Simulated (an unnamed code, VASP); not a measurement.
SiPb: VASP beside the unnamed code

```xyz
2
Lattice="0.0000 2.9308 2.9308 2.9308 0.0000 2.9308 2.9308 2.9308 0.0000" Properties=species:S:1:pos:R:3 pbc="T T T"
Pb    0.0000    0.0000    0.0000
Si    2.9308    2.9308    2.9308
```

Alike in both runs: functional PBE; k mesh 13 × 13 × 13; occupations fermi-dirac, width 0.05 eV; no spin polarisation.

The unnamed code relaxed the structure, and its values are those at the end. VASP's run is a single point on that final structure, the one shown.

```csv
,VASP,unnamed code
version,VASP 6.6.1,unnamed code
potentials or method,"VASP PAW PBE potentials, release 64 (Pb_d, Si)","PAW with the unnamed code's default frozen-core files, scalar-relativistic"
plane-wave cutoff (eV),520,420
valence electrons in the cell,18,18
```

The unnamed code gave:

- pressure (GPa): 0.0

Question: Estimate VASP's values.

Answer: Pressure (GPa): -0.1.

Spin-orbit coupling is off throughout.

Run times:

- unnamed code: 11 s of wall time on 1 thread (processor not recorded), started by `dft run input.yaml --threads 1 --pin off --max-ram 2048MiB --backend cpu --events-out ev --progress --plain --runs-dir out`.

Each run was timed once on a host shared with other jobs, which can slow it. The unnamed code's time covers its whole relaxation, of 5 steps. The unnamed code was a development build. These times show the scale of the cost.
